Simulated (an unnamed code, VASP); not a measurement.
## CaO: VASP beside the unnamed code

```xyz
2
Lattice="-0.0240 2.4036 2.4036 2.4036 -0.0240 2.4036 2.3795 2.3795 0.0000" Properties=species:S:1:pos:R:3 pbc="T T T"
Ca    0.0000    0.0000    0.0000
O     2.3795    2.3795    2.4036
```

Alike in both runs: functional PBEsol; k mesh 8 × 8 × 8; occupations fermi-dirac, width 0.05 eV; no spin polarisation.

|  | VASP | unnamed code |
| --- | --- | --- |
| version | VASP 6.6.1 | unnamed code |
| potentials or method | VASP PAW PBE potentials, release 64 (Ca_sv, O) | unnamed-code PAW |
| plane-wave cutoff (eV) | 600 | 420 |
| valence electrons in the cell | 16 | 16 |
| task | single point | band structure |

VASP gave:

```
gap on the k mesh at the Fermi level (eV)                     : 3.50
least direct gap on the mesh (eV)                             : 3.86
pressure (GPa)                                                : -2.3
traceless stress, the component that is largest in VASP (GPa) : 1.53
```

**Question.** Which values does the unnamed code return?

**Answer.** gap on the k mesh at the Fermi level (eV): 3.52; least direct gap on the mesh (eV): 3.88; pressure (GPa): -2.7; traceless stress, the component that is largest in VASP (GPa): 1.54.

VASP's potentials were made for PBE, not for PBEsol.

How long it took:

- unnamed code: 2.8 s of wall time on 1 thread of an Intel Xeon at 2.3 GHz, started by `dft run input.yaml --threads 1 --pin off --max-ram 3584MiB --backend cpu --events-out ev --progress --plain --runs-dir out`.

Each run was timed once on a shared host, so it is rough. A run may also have computed things that aren't shown. The unnamed code was a development build. These times show the scale of the cost.
